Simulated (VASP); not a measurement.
# Li2CaZn2 (I4/mmm) in VASP: single point with PBE

Aim: the single point of Li2CaZn2 with PBE.

All numbers are computed with VASP 6.6.1; they aren't measurements. Logs are shortened: lines on timing, memory, paths and dates and some standing lists are left out, and cuts for length are marked.

### 1 The cell of the first run

Symmetry: I4/mmm, No. 139, tetragonal system. Conventional cell: a = 4.010 Å, b = 4.010 Å, c = 10.335 Å, α = 90.00°, β = 90.00°, γ = 90.00°. Li (site symmetry 4mm) has 1 Li at 2.36 Å and 4 Zn at 2.45 Å and 4 Ca at 3.07 Å within 3.1 Å. Ca (site symmetry 4/mmm) has 10 Li at 3.07 to 3.99 Å and 8 Zn at 3.27 Å and 4 Ca at 4.01 Å within 4.1 Å. Zn (site symmetry -4m2) has 4 Li at 2.45 Å and 4 Zn at 2.84 Å and 4 Ca at 3.27 Å within 3.3 Å.

### 2 Single point, PBE

Contents of POSCAR:

```
Li2CaZn2
1.0
    0.0000000000      4.0101560000      0.0000000000
    4.0101560000      0.0000000000      0.0000000000
    2.0050780000      2.0050780000     -5.1674810000
Li Ca Zn
2 1 2
Direct
    0.3860000000      0.3860000000      0.2280000000
    0.6140000000      0.6140000000      0.7720000000
    0.0000000000      0.0000000000      0.0000000000
    0.7500000000      0.2500000000      0.5000000000
    0.2500000000      0.7500000000      0.5000000000
```

Contents of INCAR.step1:

```
  PREC = Accurate
  ENCUT = 650
  EDIFF = 1E-6
  ISMEAR = -5
  SIGMA = 0.1
  LREAL = F
  LASPH = T
  NELM = 120
  ALGO = Normal
  ISIF = 2
  LWAVE = F
  LCHARG = T
  GGA = PE
  NBANDS = 28
  GGA_COMPAT = F
  NEDOS = 2001
  LORBIT = 11
```

Contents of KPOINTS.step1:

```
regular mesh
0
Gamma
  7 7 7
```

Contents of INCAR.step2:

```
  PREC = Accurate
  ENCUT = 650
  EDIFF = 1E-6
  ISMEAR = -5
  SIGMA = 0.1
  LREAL = F
  LASPH = T
  NELM = 120
  ALGO = Normal
  ISIF = 2
  LWAVE = F
  LCHARG = F
  GGA = PE
  LORBIT = 11
  NEDOS = 1001
  ICHARG = 11
  GGA_COMPAT = F
```

Contents of KPOINTS.step2:

```
regular mesh
0
Gamma
  11 11 11
```

Potentials or basis: VASP PAW PBE potentials, release 64 (Li_sv, Ca_sv, Zn).

Command:

```bash
> cat potpaw_PBE.64/Li_sv/POTCAR potpaw_PBE.64/Ca_sv/POTCAR potpaw_PBE.64/Zn/POTCAR > POTCAR
> cp INCAR.step1 INCAR
> cp KPOINTS.step1 KPOINTS
> mpirun -np 1 vasp_std > vasp.out
> cp INCAR.step2 INCAR
> cp KPOINTS.step2 KPOINTS
> mpirun -np 1 vasp_std > vasp.out
```

OUTCAR:

```text
PREC = Accurate
   ENCUT = 650
   EDIFF = 1E-6
   ISMEAR = -5
   LREAL = F
   LASPH = T
   NELM = 120
   ISIF = 2
   GGA = PE
   LORBIT = 11
   ICHARG = 11

 ion  position               nearest neighbor table
   1  0.386  0.386  0.228-   2 2.36   4 2.45   5 2.45   5 2.45   4 2.45
   2  0.614  0.614  0.772-   1 2.36   4 2.45   5 2.45   4 2.45   5 2.45
   3  0.000  0.000  0.000-
   4  0.750  0.250  0.500-   1 2.45   2 2.45   1 2.45   2 2.45   5 2.84   5 2.84   5 2.84   5 2.84

   5  0.250  0.750  0.500-   1 2.45   2 2.45   1 2.45   2 2.45   4 2.84   4 2.84   4 2.84   4 2.84

  LATTYP: Found a body centered tetragonal cell.
 ALAT       =     4.0101560000
 C/A-ratio  =     2.5771969968

  Lattice vectors:

 A1 = (  -2.0050780000,   2.0050780000,   5.1674810000)
 A2 = (   2.0050780000,  -2.0050780000,   5.1674810000)
 A3 = (   2.0050780000,   2.0050780000,  -5.1674810000)

Analysis of symmetry for initial positions (statically):
=====================================================================
 Subroutine PRICEL returns:
 Original cell was already a primitive cell.

 Routine SETGRP: Setting up the symmetry group for a
 body centered tetragonal supercell.

 Subroutine GETGRP returns: Found 16 space group operations
 (whereof 16 operations were pure point group operations)
 out of a pool of 16 trial point group operations.

The static configuration has the point symmetry D_4h.

Analysis of symmetry for dynamics (positions and initial velocities):
=====================================================================
 Subroutine PRICEL returns:
 Original cell was already a primitive cell.

 Routine SETGRP: Setting up the symmetry group for a
 body centered tetragonal supercell.

 Subroutine GETGRP returns: Found 16 space group operations
 (whereof 16 operations were pure point group operations)
 out of a pool of 16 trial point group operations.

The dynamic configuration has the point symmetry D_4h.

 Subroutine INISYM returns: Found 16 space group operations
 (whereof 16 operations are pure point group operations),
 and found     1 'primitive' translations

----------------------------------------------------------------------------------------

                                     Primitive cell

  volume of cell :      83.1001

  direct lattice vectors                    reciprocal lattice vectors
     0.000000000  4.010156000  0.000000000     0.000000000  0.249366858  0.096758943
     4.010156000  0.000000000  0.000000000     0.249366858  0.000000000  0.096758943
     2.005078000  2.005078000 -5.167481000     0.000000000  0.000000000 -0.193517886

  length of vectors
     4.010156000  4.010156000  5.894364720     0.267481070  0.267481070  0.193517886

  position of ions in fractional coordinates (direct lattice)
     0.386000000  0.386000000  0.228000000
     0.614000000  0.614000000  0.772000000
     0.000000000  0.000000000  0.000000000
     0.750000000  0.250000000  0.500000000
     0.250000000  0.750000000  0.500000000

  ion indices of the primitive-cell ions
   primitive index   ion index
                 1           1
                 2           2
                 3           3
                 4           4
                 5           5

----------------------------------------------------------------------------------------

 KPOINTS: regular mesh

Automatic generation of k-mesh.
 Grid dimensions read from file:
 generate k-points for:   11   11   11

 Generating k-lattice:

  Cartesian coordinates                     Fractional coordinates (reciprocal lattice)
     0.000000000  0.022669714  0.008796268     0.090909091  0.000000000  0.000000000
     0.022669714  0.000000000  0.008796268     0.000000000  0.090909091  0.000000000
     0.000000000  0.000000000 -0.017592535     0.000000000  0.000000000  0.090909091

  Length of vectors
     0.024316461  0.024316461  0.017592535

  Shift w.r.t. Gamma in fractional coordinates (k-lattice)
     0.000000000  0.000000000  0.000000000

 TETIRR: Found   3746 inequivalent tetrahedra from     7986

 Subroutine IBZKPT returns following result:
 ===========================================

 Found    126 irreducible k-points:

 Following reciprocal coordinates:
            Coordinates               Weight
  0.000000  0.000000  0.000000      1.000000
  0.090909  0.000000  0.000000      8.000000
  0.181818  0.000000  0.000000      8.000000
  0.272727  0.000000  0.000000      8.000000
  0.363636  0.000000  0.000000      8.000000
  0.454545  0.000000  0.000000      8.000000
[... 16 lines left out ...]
 -0.272727  0.181818 -0.000000     16.000000
 -0.181818  0.181818  0.000000      4.000000
 [... further k-points ...]
   k-points           NKPTS =    126   k-points in BZ     NKDIM =    126   number of bands    NBANDS=     24
   number of dos      NEDOS =   1001   number of ions     NIONS =      5
   total plane-waves  NPLWV =  64800
   dimension x,y,z NGX =    36 NGY =   36 NGZ =   50
   dimension x,y,z NGXF=    72 NGYF=   72 NGZF=  100
   ions per type =               2   1   2
   NGX,Y,Z   is equivalent  to a cutoff of  14.92, 14.92, 14.10 a.u.
   NGXF,Y,Z  is equivalent  to a cutoff of  29.85, 29.85, 28.20 a.u.
 SYSTEM =  unknown system
   PREC   = accura    normal or accurate (medium, high low for compatibility)
   ISTART =      0    job   : 0-new  1-cont  2-samecut
   ICHARG =     11    charge: 1-file 2-atom 10-const
   ISPIN  =      1    spin polarized calculation?
   LNONCOLLINEAR =      F non collinear calculations
   LSORBIT =      F    spin-orbit coupling
   LASPH  =      T    aspherical Exc in radial PAW
   ENCUT  =  650.0 eV  47.77 Ry    6.91 a.u.   8.34  8.34 12.25*2*pi/ulx,y,z
   NELM   =    120;   NELMIN=  2; NELMDL=  0     # of ELM steps
   EDIFF  = 0.1E-05   stopping-criterion for ELM
   LREAL  =      F    real-space projection
   EDIFFG = 0.1E-04   stopping-criterion for IOM
   NSW    =      0    number of steps for IOM
   IBRION =     -1    ionic relax: 0-MD 1-quasi-New 2-CG
   NFREE  =      0    steps in history (QN), initial steepest desc. (CG)
   ISIF   =      2    stress and relaxation
   ISYM   =      2    0-nonsym 1-usesym 2-fastsym
   POTIM  = 0.5000    time-step for ionic-motion
   TEBEG  =    0.0;   TEEND  =   0.0 temperature during run
   PSTRESS=    0.0 pullay stress
   NELECT =      40.0000    total number of electrons
   NUPDOWN=      -1.0000    fix difference up-down
   EMIN   =  10.00;   EMAX   =-10.00  energy-range for DOS
   EFERMI =   0.00;   METHOD = LEGACY
   ISMEAR =    -5;   SIGMA  =   0.10  broadening in eV -4-tet -1-fermi 0-gaus
   EFERMI_NEDOS =   21; number of points for ismear=-14 and -15
   IALGO  =     38    algorithm
   IMIX   =      4    mixing-type and parameters
     AMIX     =   0.40;   BMIX     =  1.00
     AMIX_MAG =   1.60;   BMIX_MAG =  1.00
  volume/ion in A,a.u.               =      16.62       112.16
  Fermi-wavevector in a.u.,A,eV,Ry     =   1.283003  2.424524 22.396507  1.646097
  Thomas-Fermi vector in A             =   2.415281
   LORBIT       =     11    0 simple, 1 ext, 2 COOP (PROOUT), +10 PAW based schemes
   GGA     = PE    functional components
   LHFCALC =     F    Hartree Fock is set to
   AEXX    =    0.0000 exact exchange contribution
   IVDW    =     0    specifies the selected vdW correction
   LEPSILON=     F    determine dielectric tensor
   LRPA    =     F    only Hartree local field effects (RPA)
 non-spin polarized calculation
 Fermi weights with tetrahedron method with Bloechl corrections
  energy-cutoff  :      650.00
  volume of cell :       83.10
 maximum number of plane-waves:      3157
 NGX is ok and might be reduce to    36

 number of electron      40.0000004 magnetization

 Free energy of the ion-electron system (eV)
  ---------------------------------------------------
  ext. energy  EPLUGINS =         0.00000000
  ---------------------------------------------------
  free energy    TOTEN  =        -7.79764541 eV

  energy without entropy =       -7.79764541  energy(sigma->0) =       -7.79764541

 E-fermi :   2.9395     XC(G=0):  -9.7822

 val. band max:        3.2849028862   @ k =   0.0000   0.0000   0.3636
 cond. band min:       2.8457573241   @ k =   0.3636   0.0000   0.1818
 fundamental gap:     -0.4391455621
 Fermi energy:         2.9394714361

 k-point     1 :       0.0000    0.0000    0.0000
  band No.  band energies     occupation
      1     -43.0964      2.00000
      2     -43.0510      2.00000
      3     -37.9424      2.00000
      4     -18.9728      2.00000
      5     -18.9728      2.00000
      6     -18.9725      2.00000
[... 16 lines left out ...]
     23       5.0125      0.00000
     24       7.0587      0.00000

 k-point     2 :       0.0909    0.0000    0.0000
  band No.  band energies     occupation
      1     -43.0963      2.00000
      2     -43.0510      2.00000
      3     -37.9421      2.00000
      4     -18.9783      2.00000
      5     -18.9723      2.00000
      6     -18.9721      2.00000
[... 16 lines left out ...]
     23       5.6420      0.00000
     24       6.4302      0.00000

 k-point     3 :       0.1818    0.0000    0.0000
  band No.  band energies     occupation
      1     -43.0961      2.00000
      2     -43.0510      2.00000
      3     -37.9414      2.00000
      4     -18.9929      2.00000
      5     -18.9710      2.00000
      6     -18.9709      2.00000
[... 16 lines left out ...]
     23       5.8935      0.00000
     24       6.4231      0.00000
[... 514 lines left out ...]
 k-point    23 :      -0.2727    0.1818   -0.0000
  band No.  band energies     occupation
      1     -43.0958      2.00000
      2     -43.0510      2.00000
      3     -37.9394      2.00000
      4     -19.0100      2.00000
      5     -18.9891      2.00000
      6     -18.9670      2.00000
[... 16 lines left out ...]
     23       4.5997      0.00000
     24       7.0993      0.00000

 k-point    24 :      -0.1818    0.1818    0.0000
  band No.  band energies     occupation
      1     -43.0960      2.00000
      2     -43.0510      2.00000
      3     -37.9404      2.00000
      4     -18.9912      2.00000
      5     -18.9908      2.00000
      6     -18.9688      2.00000
[... 16 lines left out ...]
     23       5.0259      0.00000
     24       7.5267      0.00000

 [... further k-points ...]

------------------------ aborting loop because EDIFF is reached ----------------------------------------

  FORCE on cell =-STRESS in cart. coord.  units (eV):
  Direction    XX          YY          ZZ          XY          YZ          ZX
  --------------------------------------------------------------------------------------
  -------------------------------------------------------------------------------------
  Total        5.3739622      5.3739622      4.7110297      0.0000000     -0.0000000     -0.0000000
  in kB      103.6104990    103.6104990     90.8290976      0.0000000     -0.0000000     -0.0000000
  external PRESSURE =      99.3500318 kB  Pullay stress =       0.0000000 kB

 VOLUME and BASIS-vectors are now :
 -----------------------------------------------------------------------------
  energy-cutoff  :      650.00
  volume of cell :       83.10
      direct lattice vectors                 reciprocal lattice vectors
     0.000000000  4.010156000  0.000000000     0.000000000  0.249366858  0.096758943
     4.010156000  0.000000000  0.000000000     0.249366858  0.000000000  0.096758943
     2.005078000  2.005078000 -5.167481000     0.000000000  0.000000000 -0.193517886

 POSITION                                       TOTAL-FORCE (eV/Angst)
 -----------------------------------------------------------------------------------
      2.00508      2.00508     -1.17819         0.000000      0.000000     -0.215434
      4.01016      4.01016     -3.98930        -0.000000     -0.000000      0.215434
      0.00000      0.00000      0.00000        -0.000000      0.000000     -0.000000
      2.00508      4.01016     -2.58374         0.000000      0.000000      0.000000
      4.01016      2.00508     -2.58374        -0.000000     -0.000000     -0.000000
 -----------------------------------------------------------------------------------
    total drift:                               -0.000000      0.000000      0.000000

  FREE ENERGIE OF THE ION-ELECTRON SYSTEM (eV)
  ---------------------------------------------------
  free  energy   TOTEN  =        -7.7976454053 eV

  energy  without entropy=       -7.7976454053  energy(sigma->0) =       -7.79764541

 total charge

# of ion       s       p       d       tot
------------------------------------------
    1        2.057   0.090   0.000   2.147
    2        2.057   0.090   0.000   2.147
    3        2.066   5.864   0.225   8.155
    4        0.695   0.413   9.691  10.800
    5        0.695   0.413   9.691  10.800
--------------------------------------------------
tot          7.572   6.869  19.607  34.048
```

Wall time 6 min (1 thread of Intel Xeon (Emerald Rapids), shared host); peak memory 0.49 GiB.

What came out:

```
Valence electrons inside the program's atomic spheres : Li 2.15; Ca 8.15; Zn 10.80
```

Caveat: tetrahedron occupations give inexact forces and stress in metals.
